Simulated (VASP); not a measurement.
Input of a VASP 6.6.1 run:

The input INCAR:

```
ALGO = Fast
EDIFF = 1E-8
ENCUT = 520
GGA = CA
IBRION = 8
ISIF = 2
ISMEAR = -1
LASPH = T
LCHARG = F
LREAL = F
LWAVE = F
NBANDS = 10
NELM = 100
NSW = 1
PREC = Accurate
SIGMA = 0.15
```

Contents of KPOINTS:

```
k-points
0
Gamma
  18 18 10
```

File POSCAR:

```
Al
1.0
    2.8166620376      0.0000000000      0.0000000000
   -1.4083310188      2.4393008784      0.0000000000
    0.0000000000      0.0000000000      4.6444755909
Al
2
Direct
    0.6666666667      0.3333333333      0.7500000000
    0.3333333333      0.6666666667      0.2500000000
```

Potentials or basis: VASP PAW LDA potentials, release 64 (Al).

The run is started by

```console
$ cat potpaw_LDA.64/Al/POTCAR > POTCAR
$ mpirun -np 1 vasp_std > vasp.out
```

Task: Predict the highest phonon frequency at Γ.

Result: 314 cm⁻¹.

Phonon frequencies in cm⁻¹ (negative: imaginary):
```tsv
q point	frequencies
(0.000, 0.000, 0.000)	0 0 0 145 145 314
```

Cost: the LDA phonon run behind this needed 2.1 min of wall time on one MPI rank of Intel Xeon 6975P-C (Granite Rapids). The host was shared, so the time is rough.
